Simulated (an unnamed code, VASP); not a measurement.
## ZnSn2N2 in VASP and in the unnamed code

```
Zn Sn N
1.0
     4.34515    0.00000    0.00000
     0.00000    4.34515    0.00000
     0.00000    0.00000    4.98821
Zn Sn N
1 2 2
Direct
  0.50000 0.50000 0.50581
  0.50000 0.00000 0.07749
  0.00000 0.50000 0.07749
  0.50000 0.50000 0.89156
  0.00000 0.00000 0.94840
```

Alike in both runs: functional PBE; k mesh 10 × 10 × 8; occupations gaussian, width 0.1 eV; no spin polarisation.

The unnamed code relaxed the structure, and its values are those at the end. VASP's run is a single point on that final structure, the one shown.

```csv
,VASP,unnamed code
version,VASP 6.6.1,unnamed code
potentials or method,"VASP PAW PBE potentials, release 64 (Zn, Sn_d, N)","scalar-relativistic, plane waves, PAW"
plane-wave cutoff (eV),520,420
valence electrons in the cell,50,50
```

|  | VASP | unnamed code | unnamed code less VASP |
| --- | --- | --- | --- |
| gap on the k mesh at the Fermi level (eV) | none | none | - |
| pressure (GPa) | 0.1 | 0.0 | -0.11 |
| rms of the force components (eV/Å) | 0.028 | 0.003 | -0.0256 |

A gap of «none» marks a metal or a gap that the smearing closes. The functional is the same, so the differences come from potentials, cutoffs and numerics.

Run times:

- unnamed code: 55 s of wall time on 1 thread of an Intel Xeon 6975P-C (Granite Rapids), started by `dft run input.yaml --threads 1 --pin off --max-ram 2560MiB --backend cpu --events-out ev --progress --plain --runs-dir out`.

Each run was timed once on a host shared with other jobs, which can slow it. The unnamed code's time covers its whole relaxation, of 4 steps. The unnamed code was a development build. These times show the scale of the cost.
